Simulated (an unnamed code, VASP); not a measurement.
## One calculation of Zr4Ag, two programs

The input INCAR:

```
PREC = Accurate
ENCUT = 600
EDIFF = 1E-6
ISMEAR = 0
SIGMA = 0.2
LREAL = F
LASPH = T
NELM = 60
ALGO = Fast
ISIF = 3
LWAVE = F
LCHARG = F
GGA = PE
IBRION = 2
NSW = 36
EDIFFG = -0.08
```

Contents of KPOINTS:

```
Automatic mesh
0
Gamma
  4 4 4
```

File POSCAR:

```
Zr4Ag
1.0
    0.0000000000      3.6046660500      3.6046660500
    3.6046660500      0.0000000000      3.6046660500
    3.6046660500      3.6046660500      0.0000000000
Zr Ag
4 1
Direct
    0.1200264500      0.1200264500      0.1200264500
    0.1200264500      0.1200264500      0.6399206500
    0.1200264500      0.6399206500      0.1200264500
    0.6399206500      0.1200264500      0.1200264500
    0.5000000000      0.5000000000      0.5000000000
```

Input for the unnamed code:

```yaml
crystal:
  lattice:
    - [0.0, 3.60466605, 3.60466605]
    - [3.60466605, 0.0, 3.60466605]
    - [3.60466605, 3.60466605, 0.0]
  atoms:
    - { symbol: Zr, position: [0.12002645, 0.12002645, 0.12002645] }
    - { symbol: Zr, position: [0.12002645, 0.12002645, 0.63992065] }
    - { symbol: Zr, position: [0.12002645, 0.63992065, 0.12002645] }
    - { symbol: Zr, position: [0.63992065, 0.12002645, 0.12002645] }
    - { symbol: Ag, position: [0.5, 0.5, 0.5] }
basis:
  ecutwfc: 420
kpoints:
  mp_grid: { grid: [4, 4, 4] }
hamiltonian:
  xc: pbe
scf:
  occupations: { method: gaussian, width: 0.2 }
  lower_state_search: "off"
output:
  forces: true
  stress: true
  eigenvalues: true
relax:
  adjacent_minimum: "off"
  f_tol: 0.08
  max_steps: 16
  cell: { stress_tol: 0.8 }
```

Alike in both runs: task relaxation of cell and atoms; functional PBE; k mesh 4 × 4 × 4; occupations gaussian, width 0.2 eV; no spin polarisation.

|  | VASP | unnamed code |
| --- | --- | --- |
| version | VASP 6.6.1 | unnamed code |
| potentials or method | VASP PAW PBE potentials, release 64 (Zr_sv, Ag), cutoff 600 eV | scalar-relativistic, plane waves, PAW |
| valence electrons in the cell | 59 | 67 |

```tsv
	VASP	unnamed code	unnamed code less VASP
gap on the k mesh at the Fermi level, each at its own relaxed structure (eV)	none	none	-
relaxed volume (Å³/atom)	26.99	26.67	-0.320
relaxed cell length with the largest relative difference (Å)	5.757	5.735	-0.0228
```

A gap of «none» marks a metal or a gap that the smearing closes. VASP's potentials hold 59 valence electrons a cell and the unnamed code's 67, so a difference there can come from the potentials and not from the codes.

The k mesh is coarse, so the values compare programs but aren't converged. Noted on VASP's run: the volume moved by over 15 %.

How long it took:

- unnamed code: 11 s of wall time on 1 thread of an Intel Xeon 6975P-C (Granite Rapids), started by `dft run input.yaml --threads 1 --pin off --max-ram 2560MiB --backend cpu --events-out ev --progress --plain --runs-dir out`.

Each run was timed once on a host shared with other jobs, which can slow it. The unnamed code's time covers its whole relaxation, of 6 steps. The unnamed code was a development build. These times show the scale of the cost.
